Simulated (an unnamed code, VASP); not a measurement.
Two plane-wave programs on MoS2

```
CELL_PARAMETERS angstrom
3.46667 0.00000 0.00000
-1.73334 3.00223 0.00000
0.00000 0.00000 11.56274
ATOMIC_POSITIONS crystal
Mo 0.33333 0.66667 0.25000
Mo 0.66667 0.33333 0.75000
S 0.33333 0.66667 0.62599
S 0.66667 0.33333 0.12599
S 0.33333 0.66667 0.87401
S 0.66667 0.33333 0.37401
```

Alike in both runs: task single point; functional PBEsol; k mesh 12 × 12 × 4; no spin polarisation.

```csv
,VASP,unnamed code
version,VASP 6.6.1,unnamed code
potentials or method,"VASP PAW PBE potentials, release 64 (Mo_sv, S)","scalar-relativistic, plane waves, PAW"
plane-wave cutoff (eV),520,420
occupations,"methfessel-paxton of order 1, width 0.2 eV","cold, width 0.2 eV"
valence electrons in the cell,52,52
```

|  | VASP | unnamed code | unnamed code less VASP |
| --- | --- | --- | --- |
| gap on the k mesh at the Fermi level (eV) | none | none | - |
| pressure (GPa) | -11.7 | -11.7 | +0.01 |
| traceless stress, the component that is largest in VASP (GPa) | 15.27 | 15.24 | -0.027 |
| rms of the force components (eV/Å) | 0.155 | 0.154 | -0.0017 |

VASP's potentials were made for PBE, not for PBEsol. Atom by atom the forces differ by 0.002 eV/Å (rms over components). A gap of «none» marks a metal or a gap that the smearing closes.

How long it took:

- unnamed code: 3.9 s of wall time on 2 threads of an AMD EPYC 7R43 (Zen 3), started by `dft run input.yaml --threads 2 --pin off --max-ram 4096MiB --backend cpu --events-out ev --progress --plain --runs-dir out`.

Each run was timed once on a host shared with other jobs, which can slow it. A run may also have computed things that aren't shown. The unnamed code was a development build.
